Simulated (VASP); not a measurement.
Zr3MoS2 (an interface model): single point with PBEsol

The system is Zr3MoS2 (an interface model).

```xyz
6
Lattice="3.1407 0.0000 0.0000 -1.5703 2.7199 0.0000 0.0000 0.0000 25.4261" Properties=species:S:1:pos:R:3 pbc="T T T"
Zr    0.0000    1.8133    7.0000
Zr    1.5703    0.9066    9.4736
Zr    0.0000    1.8133   12.1045
S     0.0000    1.8133   14.7386
S     0.0000    1.8133   17.8947
Mo    3.1407    0.0000   16.3416
```

```
Program             : VASP 6.6.1
Task                : single point
Functional          : PBEsol
Potentials or basis : VASP PAW PBE potentials, release 64 (Zr_sv, S, Mo_sv)
Cutoff              : 400 eV
k mesh              : 12 × 12 × 1
Occupations         : methfessel-paxton, width 0.1 eV
Spin                : no spin polarisation
```

```yaml
Largest_force: 0.013 eV/Å
Band_gap_on_the_k_mesh: zero (bands 31 and 32 overlap by 1.27 eV)
```

Forces on the atoms (eV/Å):
```
Zr   0.000  0.000 -0.005
Zr   0.000  0.000  0.001
Zr   0.000  0.000 -0.012
S    0.000  0.000  0.001
S    0.000  0.000  0.002
Mo   0.000  0.000  0.013
```

Levels at points of the mesh, in eV from the Fermi level:
| k point | band 27 | band 28 | band 29 | band 30 | band 31 | band 32 | band 33 | band 34 | band 35 | band 36 |
| --- | --- | --- | --- | --- | --- | --- | --- | --- | --- | --- |
| (0.00, 0.00, 0.00) | -2.62 | -1.50 | -0.03 | 0.65 | 1.03 | 1.03 | 1.09 | 1.15 | 1.15 | 1.32 |
| (0.50, 0.00, 0.00) | -2.21 | -2.00 | -1.50 | -0.89 | -0.08 | 1.11 | 1.20 | 1.39 | 1.55 | 1.88 |

It took 5.7 min on 1 thread of Intel Xeon 8481C, on a shared host, peak memory 0.3 GiB.

Caveat: the PAW data sets were made with another functional, which shifts forces and pressure a little.
